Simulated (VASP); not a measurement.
# NbB17N18 (a cell with a defect) in VASP: further runs, part 2 of 3

VASP 6.6.1. The steps go on from the part before.

### Step 3. Single point, PBE, collinear spin

INCAR

```
SYSTEM = NbB17N18
PREC = Accurate
ENCUT = 520
EDIFF = 1E-6
ISMEAR = -1
SIGMA = 0.01
LREAL = Auto
LASPH = .True.
NELM = 200
ALGO = Normal
ISIF = 2
LWAVE = .False.
LCHARG = .True.
ISPIN = 2
MAGMOM = 0 0 0 0.01 0 0 0 0 0 0 0.01 0 0 0 0 0 0 0.01 0 0 0 0 0 0.01 0 -0.01 0 0 0 0 0 0.01 0 0.01 0 0.38
LORBIT = 11
NUPDOWN = 1.0
LMAXMIX = 4
GGA = PE
LELF = .True.
LVHAR = .True.
NELECT = 153.0
NBANDS = 105
GGA_COMPAT = .False.
```

KPOINTS

```
regular mesh
0
Gamma
  1 1 1
  0 0 0
```

POSCAR

```
NbB17N18
1.0
    7.4650312844      0.0000000000      0.0000000000
   -3.7325156422      6.4649067324      0.0000000000
    0.0000000000      0.0000000000      6.4954828762
B N Nb
17 18 1
Direct
    0.1274807365      0.2094046008      0.2582621114
    0.2034417608      0.1225395357      0.7328539687
    0.1288476413      0.5438543514      0.2575845732
    0.2038053493      0.4587151500      0.7527132826
    0.1287656532      0.8764031301      0.2438056318
    0.2068891542      0.7915147445      0.7277611246
    0.4598079666      0.2057204564      0.2595268849
    0.5379752411      0.1195001264      0.7160798709
    0.4597244292      0.5452407519      0.2768713350
    0.4611234827      0.8760781789      0.2559295459
    0.5395251647      0.7940221059      0.7499640653
    0.7952696715      0.2092628009      0.2570505895
    0.8729151193      0.1253640752      0.7491612147
    0.7993584894      0.5454528863      0.2624295622
    0.8789578810      0.4602035981      0.7127886061
    0.7954922624      0.8775169864      0.2575503382
    0.8758722903      0.7950315622      0.7276773866
    0.0952926787      0.2360698525      0.7529539791
    0.2387713122      0.0991588478      0.2481042840
    0.0979493565      0.5693757319      0.7235030201
    0.2390597668      0.4323482174      0.2694177267
    0.0961181649      0.9022513454      0.7363923991
    0.2391424000      0.7656644848      0.2465785125
    0.4225736665      0.2235121798      0.7088296770
    0.5727561401      0.0984397855      0.2551479465
    0.4211597050      0.5770305695      0.7902290010
    0.5726013686      0.4324121890      0.2588244293
    0.4288291573      0.9004826159      0.7242262199
    0.5726019471      0.7657584943      0.2666599893
    0.7614351044      0.2370902163      0.7347563508
    0.9057916516      0.0991311426      0.2556710780
    0.7752841729      0.5761942284      0.7013310761
    0.9061120505      0.4322196462      0.2565747700
    0.7621525153      0.9029544769      0.7484379651
    0.9057972362      0.7661687339      0.2482944810
    0.5603182474      0.4450522805      0.9080017873
```

Potentials or basis: VASP PAW PBE potentials, release 64 (B, N, Nb_sv).

On the command line:

```bash
cat potpaw_PBE.64/B/POTCAR potpaw_PBE.64/N/POTCAR potpaw_PBE.64/Nb_sv/POTCAR > POTCAR
mpirun -np 1 vasp_gam > vasp.out
```

OUTCAR:

```text
SYSTEM = NbB17N18
   PREC = Accurate
   ENCUT = 520
   EDIFF = 1E-6
   ISMEAR = -1
   LREAL = Auto
   LASPH = .True.
   NELM = 200
   ISIF = 2
   ISPIN = 2
   LORBIT = 11
   NUPDOWN = 1.0
   GGA = PE
   NELECT = 153.0

 ion  position               nearest neighbor table
   1  0.127  0.209  0.258-  31 1.43  19 1.43  21 1.44
   2  0.203  0.123  0.733-  22 1.42  24 1.43  18 1.44
   3  0.129  0.544  0.258-  21 1.44  23 1.44  33 1.44
   4  0.204  0.459  0.753-  20 1.41  26 1.43  18 1.44
   5  0.129  0.876  0.244-  23 1.43  19 1.44  35 1.44
   6  0.207  0.792  0.728-  22 1.43  28 1.44  20 1.44
[... 18 lines left out ...]
  25  0.573  0.098  0.255-   7 1.42  10 1.44  12 1.44
  26  0.421  0.577  0.790-   4 1.43  11 1.43  36 1.91
  27  0.573  0.432  0.259-   9 1.46   7 1.47  14 1.47  36 2.28
  28  0.429  0.900  0.724-  11 1.41   8 1.42   6 1.44
  29  0.573  0.766  0.267-   9 1.43  10 1.44  16 1.44
  30  0.761  0.237  0.735-  13 1.45  15 1.45   8 1.45
  31  0.906  0.099  0.256-  12 1.43  16 1.43   1 1.43
  32  0.775  0.576  0.701-  15 1.42  17 1.43  36 1.94
  33  0.906  0.432  0.257-  14 1.42   3 1.44  12 1.44
  34  0.762  0.903  0.748-  13 1.44  17 1.44  11 1.44
  35  0.906  0.766  0.248-  14 1.43  16 1.43   5 1.44
  36  0.560  0.445  0.908-  26 1.91  32 1.94  24 1.94  27 2.28

  LATTYP: Found a hexagonal cell.
 ALAT       =     7.4650312844
 C/A-ratio  =     0.8701213202

  Lattice vectors:

 A1 = (   7.4650312844,   0.0000000000,   0.0000000000)
 A2 = (  -3.7325156422,   6.4649067324,   0.0000000000)
 A3 = (   0.0000000000,   0.0000000000,   6.4954828762)

Analysis of symmetry for initial positions (statically):
=====================================================================
 Subroutine PRICEL returns:
 Original cell was already a primitive cell.

 Routine SETGRP: Setting up the symmetry group for a
 hexagonal supercell.

 Subroutine GETGRP returns: Found  1 space group operations
 (whereof  1 operations were pure point group operations)
 out of a pool of 24 trial point group operations.

The static configuration has the point symmetry C_1 .

Analysis of symmetry for dynamics (positions and initial velocities):
[... 317 lines left out ...]

 spin component 2

 k-point     1 :       0.0000    0.0000    0.0000
  band No.  band energies     occupation
      1     -50.2807      1.00000
      2     -26.9188      1.00000
      3     -26.3950      1.00000
      4     -26.3114      1.00000
      5     -14.7625      1.00000
      6     -14.1385      1.00000
[... 80 lines left out ...]
     87      10.0633      0.00000
     88      10.2200      0.00000
 [bands above 88 left out]

------------------------ aborting loop because EDIFF is reached ----------------------------------------

  FORCE on cell =-STRESS in cart. coord.  units (eV):
  Direction    XX          YY          ZZ          XY          YZ          ZX
  --------------------------------------------------------------------------------------
  -------------------------------------------------------------------------------------
  Total       24.4795166     26.3823925      5.3879527      2.1733773     -0.1909313      0.3341590
  in kB      125.1146257    134.8402105     27.5377859     11.1081151     -0.9758482      1.7078842
  external PRESSURE =      95.8308740 kB  Pullay stress =       0.0000000 kB

 VOLUME and BASIS-vectors are now :
 -----------------------------------------------------------------------------
  energy-cutoff  :      520.00
  volume of cell :      313.48
      direct lattice vectors                 reciprocal lattice vectors
     7.465031284  0.000000000  0.000000000     0.133957911  0.077340636  0.000000000
    -3.732515642  6.464906732  0.000000000     0.000000000  0.154681273  0.000000000
     0.000000000  0.000000000  6.495482876     0.000000000  0.000000000  0.153953142

 POSITION                                       TOTAL-FORCE (eV/Angst)
 -----------------------------------------------------------------------------------
      0.17004      1.35378      1.67754        -0.131987      0.167091      0.017860
      1.06132      0.79221      4.76024         0.152406     -0.027004     -0.040642
     -1.06809      3.51597      1.67314        -0.151146      0.116972      0.045177
     -0.19075      2.96555      4.88924         0.182111     -0.127806      0.108167
     -2.30995      5.66586      1.58364        -0.100443      0.024627      0.021495
     -1.40991      5.11707      4.72716         0.036116     -0.046398     -0.165529
[... 28 lines left out ...]
      3.90207      4.95321      1.61279         0.076852     -0.149179     -0.013398
      2.52163      2.87722      5.89791         0.041356     -0.128393     -0.474205
 -----------------------------------------------------------------------------------
    total drift:                               -0.006151      0.013834     -0.003606

  FREE ENERGIE OF THE ION-ELECTRON SYSTEM (eV)
  ---------------------------------------------------
  free  energy   TOTEN  =      -316.7968313884 eV

  energy  without entropy=     -316.7968313874  energy(sigma->0) =     -316.79683139

 total charge

# of ion       s       p       d       tot
------------------------------------------
    1        0.739   1.453   0.000   2.192
    2        0.743   1.475   0.000   2.218
    3        0.738   1.453   0.000   2.191
    4        0.752   1.478   0.000   2.230
    5        0.738   1.451   0.000   2.189
    6        0.742   1.456   0.000   2.198
[... 28 lines left out ...]
   35        1.220   2.826   0.000   4.046
   36        2.216   6.028   2.603  10.847
--------------------------------------------------
tot         36.891  81.510   2.603 121.004

 magnetization (x)

# of ion       s       p       d       tot
------------------------------------------
    1        0.000   0.001   0.000   0.001
    2        0.001   0.009   0.000   0.009
    3        0.000   0.004   0.000   0.005
    4        0.005   0.008   0.000   0.013
    5       -0.000   0.000   0.000   0.000
    6       -0.000  -0.000   0.000  -0.000
[... 28 lines left out ...]
   35        0.000  -0.001   0.000  -0.001
   36        0.006   0.003   0.644   0.653
--------------------------------------------------
tot          0.027   0.095   0.644   0.766
```

stdout:

```text
POSCAR found type information on POSCAR B N Nb
 POSCAR found :  3 types and      36 ions
 scaLAPACK will be used
 LDA part: xc-table for (Slater+PW92), standard interpolation
 POSCAR, INCAR and KPOINTS ok, starting setup
 FFT: planning ... GRIDC
 FFT: planning ... GRID_SOFT
 FFT: planning ... GRID
 WAVECAR not read
 entering main loop
 the old and the new charge density differ
 old charge density:   154.00000 new  153.00000
    0.370E+01
```

Run time: 3.8 min. Hardware: 1 thread of Intel Xeon 8481C, shared host; peak memory 0.49 GiB.

Results:

```yaml
Free_energy: -316.7968 eV
Largest_force: 0.611 eV/Å
Net_moment: 1.00 μB per cell
Site_moments: B +0.00, +0.01, -0.00 (each value once); N +0.01, -0.00, -0.02, +0.00 (each value once); Nb +0.65 μB
Valence_electrons_inside_the_program's_atomic_spheres: B 2.19, 2.22, 2.23, 2.20, 2.18 (each value once); N 4.04, 4.05, 4.07, 4.06, 3.99, 4.02, 4.01, 3.98 (each value once); Nb 10.85
```

Forces in eV/Å, atoms in the order of the input:
```
B   -0.132  0.167  0.018
B    0.152 -0.027 -0.041
B   -0.151  0.117  0.045
B    0.182 -0.128  0.108
B   -0.100  0.025  0.021
B    0.036 -0.046 -0.166
B   -0.134 -0.077 -0.021
B    0.064  0.001  0.126
B   -0.238  0.115 -0.004
B   -0.195  0.019  0.055
B    0.116 -0.078  0.159
B   -0.106  0.141  0.043
B    0.094 -0.026 -0.068
B   -0.030  0.115 -0.131
B    0.057 -0.024  0.147
B   -0.167  0.035 -0.022
B    0.155 -0.041  0.007
N    0.018  0.130 -0.041
N    0.200  0.024 -0.071
N   -0.104  0.129 -0.229
N    0.116 -0.131  0.063
N   -0.115  0.054 -0.580
N    0.140 -0.069 -0.038
N   -0.189 -0.279  0.510
N    0.017  0.007 -0.045
N   -0.154  0.151  0.487
N    0.024  0.001  0.040
N   -0.091  0.008 -0.237
N    0.145 -0.049  0.109
N   -0.065  0.034 -0.134
N    0.106 -0.074 -0.043
N    0.227  0.249  0.467
N    0.082 -0.084 -0.012
N   -0.083 -0.110 -0.035
N    0.077 -0.149 -0.013
Nb   0.041 -0.128 -0.474
```

Caveat: the k points lie up to 0.97 Å⁻¹ apart, too coarse for converged energies, forces and pressures; the cell carries a net charge on a neutralising background, which shifts energy and pressure; the cell is charged against a uniform background, so pressure and absolute levels hang on convention; the total moment is fixed, so each spin has its own Fermi level and the state may be an excited one.

(Continued in part 3 of 3.)
